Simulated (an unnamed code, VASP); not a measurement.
## Two plane-wave programs on In3GaP4

Contents of INCAR:

```
PREC = Accurate
ENCUT = 520
EDIFF = 1E-6
ISMEAR = 0
SIGMA = 0.1
LREAL = F
LASPH = T
NELM = 60
ALGO = Normal
ISIF = 2
LWAVE = F
LCHARG = F
GGA = PE
NBANDS = 46
```

KPOINTS

```
Automatic mesh
0
Gamma
  4 4 4
```

POSCAR

```
In3GaP4
1.0
    5.8461725000      0.0000000000      0.0000000000
    0.0000000000      5.8461725000      0.0000000000
    0.0000000000      0.0000000000      5.8461725000
In Ga P
3 1 4
Direct
    0.5000000000      0.0000000000      0.5000000000
    0.5000000000      0.5000000000      0.0000000000
    0.0000000000      0.5000000000      0.5000000000
    0.0000000000      0.0000000000      0.0000000000
    0.2390280000      0.7609720000      0.7609720000
    0.2390280000      0.2390280000      0.2390280000
    0.7609720000      0.7609720000      0.2390280000
    0.7609720000      0.2390280000      0.7609720000
```

Input for the unnamed code:

```yaml
crystal:
  lattice:
    - [5.8461725, 0.0, 0.0]
    - [0.0, 5.8461725, 0.0]
    - [0.0, 0.0, 5.8461725]
  atoms:
    - { symbol: In, position: [0.5, 0.0, 0.5] }
    - { symbol: In, position: [0.5, 0.5, 0.0] }
    - { symbol: In, position: [0.0, 0.5, 0.5] }
    - { symbol: Ga, position: [0.0, 0.0, 0.0] }
    - { symbol: P, position: [0.239028, 0.760972, 0.760972] }
    - { symbol: P, position: [0.239028, 0.239028, 0.239028] }
    - { symbol: P, position: [0.760972, 0.760972, 0.239028] }
    - { symbol: P, position: [0.760972, 0.239028, 0.760972] }
basis:
  ecutwfc: 420
kpoints:
  mp_grid: { grid: [4, 4, 4] }
hamiltonian:
  xc: pbe
scf:
  occupations: { method: gaussian, width: 0.1 }
  lower_state_search: "off"
output:
  forces: true
  stress: true
  eigenvalues: true
```

Alike in both runs: task single point; functional PBE; k mesh 4 × 4 × 4; occupations gaussian, width 0.1 eV; no spin polarisation.

```csv
,VASP,unnamed code
version,VASP 6.6.1,unnamed code
potentials or method,"VASP PAW PBE potentials, release 64 (In_d, Ga_d, P)","scalar-relativistic, plane waves, PAW"
plane-wave cutoff (eV),520,420
valence electrons in the cell,72,72
```

The unnamed code gave:

- gap on the k mesh at the Fermi level (eV): 0.62
- least direct gap on the mesh (eV): 0.62
- pressure (GPa): 0.0
- rms of the force components (eV/Å): 0.006

Question: What did VASP give for the same quantities?

Answer: gap on the k mesh at the Fermi level (eV): 0.61; least direct gap on the mesh (eV): 0.61; pressure (GPa): -0.1; rms of the force components (eV/Å): 0.008.

Atom by atom the forces differ by 0.001 eV/Å (rms over components).

How long it took:

|  | unnamed code | VASP |
| --- | --- | --- |
| wall time | 1.8 s | not given |
| run on | 4 threads | 1 core |
| processor | Arm Neoverse V2 | Intel Xeon 6975P-C (Granite Rapids) |
| launch command | `dft run input.yaml --threads 4 --pin off --max-ram 8192MiB --backend cpu --events-out ev --progress --plain --runs-dir out` | `mpirun -np 1 vasp_std > vasp.out` |

Each run was timed once on a host shared with other jobs, which can slow it. A time includes anything else that the run computed. The unnamed code was a development build. These times show the scale of the cost.
